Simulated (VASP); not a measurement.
# ZnSe (F-43m) in VASP: a series of runs, part 2 of 2

VASP 6.6.1. Earlier steps stand in the parts before.

### 3 Relaxation of volume and atoms at fixed shape, r2SCAN+U

This run uses another cell than the first one, of 22.76 Å³/atom.

The input, POSCAR:

```
ZnSe
1.0
    0.0000000000      2.8338000000      2.8338000000
    2.8338000000      0.0000000000      2.8338000000
    2.8338000000      2.8338000000      0.0000000000
Zn Se
1 1
Direct
    0.0000000000      0.0000000000      0.0000000000
    0.2500000000      0.2500000000      0.2500000000
```

The input, INCAR.step1:

```
SYSTEM = ZnSe
  PREC = Accurate
  ENCUT = 550
  ISMEAR = 0
  SIGMA = 0.01
  LREAL = .FALSE.
  LASPH = .TRUE.
  NELM = 200
  LDAU = .TRUE.
  LDAUTYPE = 1
  LDAUL = 2 -1
  LDAUU = 4.9 0
  LDAUJ = 0.9 0
  GGA = PE
  ALGO = Normal
  EDIFF = 1E-5
  LWAVE = .TRUE.
  LCHARG = .FALSE.
  GGA_COMPAT = .FALSE.
  IBRION = 2
  ISIF = 3
  EDIFFG = -0.005
  NELMIN = 4
  NSW = 100
```

The input, INCAR.step2:

```
SYSTEM = ZnSe
  PREC = Accurate
  ENCUT = 550
  EDIFF = 1E-7
  ISMEAR = 0
  SIGMA = 0.01
  LREAL = .FALSE.
  LASPH = .TRUE.
  NELM = 200
  ALGO = Normal
  ISIF = 8
  LWAVE = .FALSE.
  LCHARG = .FALSE.
  LDAU = .TRUE.
  LDAUTYPE = 1
  LDAUL = 2 -1
  LDAUU = 4.9 0
  LDAUJ = 0.9 0
  LDAUPRINT = 1
  METAGGA = R2SCAN
  LMIXTAU = .TRUE.
  IBRION = 2
  NSW = 80
  EDIFFG = -0.01
  ISTART = 1
  GGA_COMPAT = .FALSE.
  NELMIN = 4
```

The input, KPOINTS:

```
regular mesh
0
G
  3 3 3
  0 0 0
```

Potentials or basis: VASP PAW PBE potentials, release 64 (Zn, Se).

The run is started by

```sh
cat potpaw_PBE.64/Zn/POTCAR potpaw_PBE.64/Se/POTCAR > POTCAR
cp INCAR.step1 INCAR
mpirun -np 1 vasp_std > vasp.out
cp INCAR.step2 INCAR
mpirun -np 1 vasp_std > vasp.out
```

OUTCAR:

```text
SYSTEM = ZnSe
   PREC = Accurate
   ENCUT = 550
   EDIFF = 1E-7
   ISMEAR = 0
   LREAL = .FALSE.
   LASPH = .TRUE.
   NELM = 200
   ISIF = 8
   METAGGA = R2SCAN
   IBRION = 2
   NSW = 80
   EDIFFG = -0.01
   ISTART = 1
   NELMIN = 4

 ion  position               nearest neighbor table
   1  0.000  0.000  0.000-   2 2.45   2 2.45   2 2.45   2 2.45
   2  0.250  0.250  0.250-   1 2.45   1 2.45   1 2.45   1 2.45

  LATTYP: Found a face centered cubic cell.
 ALAT       =     5.6676000000

  Lattice vectors:

 A1 = (   0.0000000000,   2.8338000000,   2.8338000000)
 A2 = (   2.8338000000,   0.0000000000,   2.8338000000)
 A3 = (   2.8338000000,   2.8338000000,   0.0000000000)

Analysis of symmetry for initial positions (statically):
=====================================================================
 Subroutine PRICEL returns:
 Original cell was already a primitive cell.

 Routine SETGRP: Setting up the symmetry group for a
 face centered cubic supercell.

 Subroutine GETGRP returns: Found 24 space group operations
 (whereof 24 operations were pure point group operations)
 out of a pool of 48 trial point group operations.

The static configuration has the point symmetry T_d .

Analysis of symmetry for dynamics (positions and initial velocities):
=====================================================================
 Subroutine PRICEL returns:
 Original cell was already a primitive cell.

 Routine SETGRP: Setting up the symmetry group for a
 face centered cubic supercell.

 Subroutine GETGRP returns: Found 24 space group operations
 (whereof 24 operations were pure point group operations)
 out of a pool of 48 trial point group operations.

The dynamic configuration has the point symmetry T_d .

 Subroutine INISYM returns: Found 24 space group operations
 (whereof 24 operations are pure point group operations),
 and found     1 'primitive' translations

----------------------------------------------------------------------------------------

                                     Primitive cell

  volume of cell :      45.5132

  direct lattice vectors                    reciprocal lattice vectors
     0.000000000  2.833800000  2.833800000    -0.176441527  0.176441527  0.176441527
     2.833800000  0.000000000  2.833800000     0.176441527 -0.176441527  0.176441527
     2.833800000  2.833800000  0.000000000     0.176441527  0.176441527 -0.176441527

  length of vectors
     4.007598393  4.007598393  4.007598393     0.305605690  0.305605690  0.305605690

  position of ions in fractional coordinates (direct lattice)
     0.000000000  0.000000000  0.000000000
     0.250000000  0.250000000  0.250000000

  ion indices of the primitive-cell ions
   primitive index   ion index
                 1           1
                 2           2

[... 65 lines left out ...]
   ISMEAR =     0;   SIGMA  =   0.01  broadening in eV -4-tet -1-fermi 0-gaus
   EFERMI_NEDOS =   21; number of points for ismear=-14 and -15
   IALGO  =     38    algorithm
   IMIX   =      4    mixing-type and parameters
     AMIX     =   0.40;   BMIX     =  1.00
     AMIX_MAG =   1.60;   BMIX_MAG =  1.00
  volume/ion in A,a.u.               =      22.76       153.57
  Fermi-wavevector in a.u.,A,eV,Ry     =   1.201673  2.270834 19.647073  1.444019
  Thomas-Fermi vector in A             =   2.337476
   LORBIT       =      0    0 simple, 1 ext, 2 COOP (PROOUT), +10 PAW based schemes
 LDA+U is selected, type is set to LDAUTYPE =  1
   angular momentum for each species LDAUL =     2   -1
   U (eV)           for each species LDAUU =   4.9  0.0
   J (eV)           for each species LDAUJ =   0.9  0.0
   METAGGA = R2SCAN    functional components
   LHFCALC =     F    Hartree Fock is set to
   AEXX    =    0.0000 exact exchange contribution
   IVDW    =     0    specifies the selected vdW correction
   LEPSILON=     F    determine dielectric tensor
   LRPA    =     F    only Hartree local field effects (RPA)
 conjugate gradient relaxation of ions
 non-spin polarized calculation
 Gauss-broadening in eV      SIGMA  =   0.01
  energy-cutoff  :      550.00
  volume of cell :       45.51
 maximum number of plane-waves:      1363
 NGX is ok and might be reduce to    30

--------------------------------------- Ionic step        1  -------------------------------------------

 number of electron      17.9999991 magnetization

 Free energy of the ion-electron system (eV)
  ---------------------------------------------------
  ext. energy  EPLUGINS =         0.00000000
  ---------------------------------------------------
  free energy    TOTEN  =       -24.37827567 eV

  energy without entropy =      -24.37827567  energy(sigma->0) =      -24.37827567

------------------------ aborting loop because EDIFF is reached ----------------------------------------

  FORCE on cell =-STRESS in cart. coord.  units (eV):
  Direction    XX          YY          ZZ          XY          YZ          ZX
  --------------------------------------------------------------------------------------
  -------------------------------------------------------------------------------------
  Total        0.0942069      0.0942069      0.0942069     -0.0000000     -0.0000000      0.0000000
  in kB        3.3163140      3.3163140      3.3163140     -0.0000000     -0.0000000      0.0000000
  external PRESSURE =       3.3163140 kB  Pullay stress =       0.0000000 kB
[... 89 lines left out ...]
  FREE ENERGIE OF THE ION-ELECTRON SYSTEM (eV)
  ---------------------------------------------------
  free  energy   TOTEN  =       -24.3784253758 eV

  energy  without entropy=      -24.3784253758  energy(sigma->0) =      -24.37842538

atom =   1  type =  1  l = 2

 onsite density matrix

spin component  1

  0.9941  0.0000 -0.0000 -0.0000 -0.0000
  0.0000  0.9941 -0.0000 -0.0000 -0.0000
 -0.0000 -0.0000  0.9821 -0.0000 -0.0000
 -0.0000 -0.0000 -0.0000  0.9941 -0.0000
 -0.0000 -0.0000 -0.0000 -0.0000  0.9821

spin component  2

  0.9941  0.0000 -0.0000 -0.0000 -0.0000
  0.0000  0.9941 -0.0000 -0.0000 -0.0000
 -0.0000 -0.0000  0.9821 -0.0000 -0.0000
 -0.0000 -0.0000 -0.0000  0.9941 -0.0000
 -0.0000 -0.0000 -0.0000 -0.0000  0.9821

 occupancies and eigenvectors

  o =  0.9821  v =  0.0000 -0.0000  0.2814 -0.0000  0.9596  0.0000  0.0000  0.0000  0.0000  0.0000      0.0000  0.0000  0.0000  0.0000  0.0000  0.0000  0.0000  0.0000  0.0000  0.0000
  o =  0.9821  v =  0.0000  0.0000  0.0000  0.0000  0.0000  0.0000 -0.0000  0.2814 -0.0000  0.9596      0.0000  0.0000  0.0000  0.0000  0.0000  0.0000  0.0000  0.0000  0.0000  0.0000
  o =  0.9821  v =  0.0000 -0.0000 -0.9596  0.0000  0.2814  0.0000  0.0000  0.0000  0.0000  0.0000      0.0000  0.0000  0.0000  0.0000  0.0000  0.0000  0.0000  0.0000  0.0000  0.0000
  o =  0.9821  v =  0.0000  0.0000  0.0000  0.0000  0.0000  0.0000 -0.0000 -0.9596  0.0000  0.2814      0.0000  0.0000  0.0000  0.0000  0.0000  0.0000  0.0000  0.0000  0.0000  0.0000
  o =  0.9941  v =  0.0000  0.0000  0.0000  0.0000  0.0000  0.0000  0.8805  0.0000  0.4741  0.0000      0.0000  0.0000  0.0000  0.0000  0.0000  0.0000  0.0000  0.0000  0.0000  0.0000
  o =  0.9941  v =  0.0000  0.8805  0.0000  0.4741  0.0000  0.0000  0.0000  0.0000  0.0000  0.0000      0.0000  0.0000  0.0000  0.0000  0.0000  0.0000  0.0000  0.0000  0.0000  0.0000
  o =  0.9941  v =  0.0000  0.0000  0.0000  0.0000  0.0000  0.0000 -0.4741  0.0000  0.8805 -0.0000      0.0000  0.0000  0.0000  0.0000  0.0000  0.0000  0.0000  0.0000  0.0000  0.0000
  o =  0.9941  v =  0.0000 -0.4741  0.0000  0.8805 -0.0000  0.0000  0.0000  0.0000  0.0000  0.0000      0.0000  0.0000  0.0000  0.0000  0.0000  0.0000  0.0000  0.0000  0.0000  0.0000
  o =  0.9941  v =  0.0000  0.0000  0.0000  0.0000  0.0000  1.0000  0.0000  0.0000  0.0000  0.0000      0.0000  0.0000  0.0000  0.0000  0.0000  0.0000  0.0000  0.0000  0.0000  0.0000
  o =  0.9941  v =  1.0000  0.0000  0.0000  0.0000  0.0000  0.0000  0.0000  0.0000  0.0000  0.0000      0.0000  0.0000  0.0000  0.0000  0.0000  0.0000  0.0000  0.0000  0.0000  0.0000

--------------------------------------- Ionic step        4  -------------------------------------------

 number of electron      17.9999994 magnetization

 Free energy of the ion-electron system (eV)
  ---------------------------------------------------
  ext. energy  EPLUGINS =         0.00000000
  ---------------------------------------------------
  free energy    TOTEN  =       -24.37841664 eV

  energy without entropy =      -24.37841664  energy(sigma->0) =      -24.37841664

 E-fermi :   1.2710     XC(G=0):  -9.8377

 val. band max:        1.1546540601   @ k =   0.0000   0.0000   0.0000
 cond. band min:       3.2014006886   @ k =   0.0000   0.0000   0.0000
 fundamental gap:      2.0467466285
 Fermi energy:         1.2710368001

 k-point     1 :       0.0000    0.0000    0.0000
  band No.  band energies     occupation
      1     -12.3075      2.00000
      2      -7.0120      2.00000
      3      -7.0120      2.00000
      4      -7.0120      2.00000
      5      -6.6632      2.00000
      6      -6.6632      2.00000
      7       1.1546      2.00000
      8       1.1547      2.00000
      9       1.1547      2.00000
     10       3.2014      0.00000
     11       7.6567      0.00000
     12       7.6567      0.00000
     13       7.6567      0.00000
[... 75 lines left out ...]
  FREE ENERGIE OF THE ION-ELECTRON SYSTEM (eV)
  ---------------------------------------------------
  free  energy   TOTEN  =       -24.3784166436 eV

  energy  without entropy=      -24.3784166436  energy(sigma->0) =      -24.37841664

 reached required accuracy - stopping structural energy minimisation
```

It took 2.3 min on 1 thread of Intel Xeon 8481C, shared host; peak memory 0.19 GiB.

What came out:

```
Free energy                           : -24.3784 eV
Relaxed volume                        : 22.87 Å³/atom
Relaxed cell                          : a = 4.014 Å, b = 4.014 Å, c = 4.014 Å, α = 60.00°, β = 60.00°, γ = 60.00°
Space group after relaxing (to 0.1 Å) : F-43m (No. 216)
Energy gained by relaxing             : 0.1 meV/atom
Ionic steps                           : 4
Pressure after relaxing               : 0.0 GPa
Band gap on the k mesh                : 2.05 eV
```

The path:
```tsv
step	energy change (eV)	largest force (eV/Å)	pressure (GPa)	volume (Å³)
1	0.0000	0.0000	0.33	45.51
2	-0.0001	0.0000	-0.10	45.82
3	-0.0001	0.0000	0.10	45.67
4	-0.0001	0.0000	-0.01	45.75
```

Final structure:
```
CELL_PARAMETERS angstrom
0.00000 2.83865 2.83865
2.83865 0.00000 2.83865
2.83865 2.83865 0.00000
ATOMIC_POSITIONS crystal
Zn 0.00000 0.00000 0.00000
Se 0.25000 0.25000 0.25000
```

Eigenvalues of the final occupation matrices:
```
    site  spin  trace               eigenvalues
site 1 d     1   4.95  0.98 0.98 0.99 0.99 0.99
site 1 d     2   4.95  0.98 0.98 0.99 0.99 0.99
```

Caveat: the k points lie up to 0.64 Å⁻¹ apart in the final cell; the PAW data sets were made with another functional, which shifts forces and pressure a little. Zero-point motion and thermal expansion aren't in these numbers.

### 4 Relaxation of volume and atoms at fixed shape, r2SCAN+U

This run uses another cell than the first one, of 22.76 Å³/atom.

POSCAR is that of step 3.

The input, INCAR.step1:

```
ALGO = Normal
EDIFF = 1E-5
EDIFFG = -0.005
ENCUT = 550
GGA = PE
GGA_COMPAT = False
IBRION = 2
ISIF = 3
ISMEAR = 0
LASPH = True
LCHARG = False
LDAU = True
LDAUJ = 0.9 0
LDAUL = 2 -1
LDAUTYPE = 1
LDAUU = 4.9 0
LREAL = False
LWAVE = True
NELM = 200
NELMIN = 4
NSW = 100
PREC = Accurate
SIGMA = 0.01
```

The input, INCAR.step2:

```
ALGO = Normal
EDIFF = 1E-7
EDIFFG = -0.01
ENCUT = 550
GGA_COMPAT = False
IBRION = 2
ISIF = 8
ISMEAR = 0
ISTART = 1
LASPH = True
LCHARG = False
LDAU = True
LDAUJ = 0.9 0
LDAUL = 2 -1
LDAUPRINT = 1
LDAUTYPE = 1
LDAUU = 4.9 0
LMIXTAU = True
LREAL = False
LWAVE = False
METAGGA = R2SCAN
NELM = 200
NELMIN = 4
NSW = 80
PREC = Accurate
SIGMA = 0.01
```

The input, KPOINTS:

```
k-points
0
Gamma
  3 3 3
```

Potentials or basis: VASP PAW PBE potentials, release 64 (Zn, Se).

The run is started by

```sh
cat potpaw_PBE.64/Zn/POTCAR potpaw_PBE.64/Se/POTCAR > POTCAR
cp INCAR.step1 INCAR
mpirun -np 1 vasp_std > vasp.out
cp INCAR.step2 INCAR
mpirun -np 1 vasp_std > vasp.out
```

OUTCAR:

```text
EDIFF = 1E-7
   EDIFFG = -0.01
   ENCUT = 550
   IBRION = 2
   ISIF = 8
   ISMEAR = 0
   ISTART = 1
   LASPH = True
   LREAL = False
   METAGGA = R2SCAN
   NELM = 200
   NELMIN = 4
   NSW = 80
   PREC = Accurate

 ion  position               nearest neighbor table
   1  0.000  0.000  0.000-   2 2.45   2 2.45   2 2.45   2 2.45
   2  0.250  0.250  0.250-   1 2.45   1 2.45   1 2.45   1 2.45

  LATTYP: Found a face centered cubic cell.
 ALAT       =     5.6676000000

  Lattice vectors:

 A1 = (   0.0000000000,   2.8338000000,   2.8338000000)
 A2 = (   2.8338000000,   0.0000000000,   2.8338000000)
 A3 = (   2.8338000000,   2.8338000000,   0.0000000000)

Analysis of symmetry for initial positions (statically):
=====================================================================
 Subroutine PRICEL returns:
 Original cell was already a primitive cell.
[... 292 lines left out ...]
  o =  0.9941  v =  1.0000  0.0000  0.0000  0.0000  0.0000  0.0000  0.0000  0.0000  0.0000  0.0000      0.0000  0.0000  0.0000  0.0000  0.0000  0.0000  0.0000  0.0000  0.0000  0.0000

--------------------------------------- Ionic step        4  -------------------------------------------

 number of electron      17.9999994 magnetization

 Free energy of the ion-electron system (eV)
  ---------------------------------------------------
  ext. energy  EPLUGINS =         0.00000000
  ---------------------------------------------------
  free energy    TOTEN  =       -24.37841664 eV

  energy without entropy =      -24.37841664  energy(sigma->0) =      -24.37841664

 E-fermi :   1.2710     XC(G=0):  -9.8377

 val. band max:        1.1546540601   @ k =   0.0000   0.0000   0.0000
 cond. band min:       3.2014006886   @ k =   0.0000   0.0000   0.0000
 fundamental gap:      2.0467466285
 Fermi energy:         1.2710368001

 k-point     1 :       0.0000    0.0000    0.0000
  band No.  band energies     occupation
      1     -12.3075      2.00000
      2      -7.0120      2.00000
      3      -7.0120      2.00000
      4      -7.0120      2.00000
      5      -6.6632      2.00000
      6      -6.6632      2.00000
      7       1.1546      2.00000
      8       1.1547      2.00000
      9       1.1547      2.00000
     10       3.2014      0.00000
     11       7.6567      0.00000
     12       7.6567      0.00000
     13       7.6567      0.00000
[... 75 lines left out ...]
  FREE ENERGIE OF THE ION-ELECTRON SYSTEM (eV)
  ---------------------------------------------------
  free  energy   TOTEN  =       -24.3784166436 eV

  energy  without entropy=      -24.3784166436  energy(sigma->0) =      -24.37841664

 reached required accuracy - stopping structural energy minimisation
```

It took 81 s on 1 thread of Intel Xeon 8481C, shared host; peak memory 0.19 GiB.

Results:

```
Free energy                           : -24.3784 eV
Relaxed volume                        : 22.87 Å³/atom
Relaxed cell                          : a = 4.014 Å, b = 4.014 Å, c = 4.014 Å, α = 60.00°, β = 60.00°, γ = 60.00°
Space group after relaxing (to 0.1 Å) : F-43m (No. 216)
Energy gained by relaxing             : 0.1 meV/atom
Ionic steps                           : 4
Pressure after relaxing               : 0.0 GPa
Band gap on the k mesh                : 2.05 eV
```

Step by step:
| step | energy change (eV) | largest force (eV/Å) | pressure (GPa) | volume (Å³) |
| --- | --- | --- | --- | --- |
| 1 | 0.0000 | 0.0000 | 0.33 | 45.51 |
| 2 | -0.0001 | 0.0000 | -0.10 | 45.82 |
| 3 | -0.0001 | 0.0000 | 0.10 | 45.67 |
| 4 | -0.0001 | 0.0000 | -0.01 | 45.75 |

Final structure:
```xyz
2
Lattice="0.0000 2.8387 2.8387 2.8387 0.0000 2.8387 2.8387 2.8387 0.0000" Properties=species:S:1:pos:R:3 pbc="T T T"
Zn    2.8387    5.6773    2.8387
Se    1.4193    1.4193    1.4193
```

Levels at points of the mesh, in eV from the valence-band top:
| k point | band 6 | band 7 | band 8 | band 9 | band 10 | band 11 | band 12 | band 13 |
| --- | --- | --- | --- | --- | --- | --- | --- | --- |
| (0.00, 0.00, 0.00) | -7.82 | 0.00 | 0.00 | 0.00 | 2.05 | 6.50 | 6.50 | 6.50 |

Eigenvalues of the final occupation matrices:
```tsv
site	spin	trace	eigenvalues
site 1 d	1	4.95	0.98 0.98 0.99 0.99 0.99
site 1 d	2	4.95	0.98 0.98 0.99 0.99 0.99
```

Caveat: the k points lie up to 0.64 Å⁻¹ apart in the final cell; the PAW data sets were made with another functional, which shifts forces and pressure a little. Zero-point motion and thermal expansion aren't in these numbers.
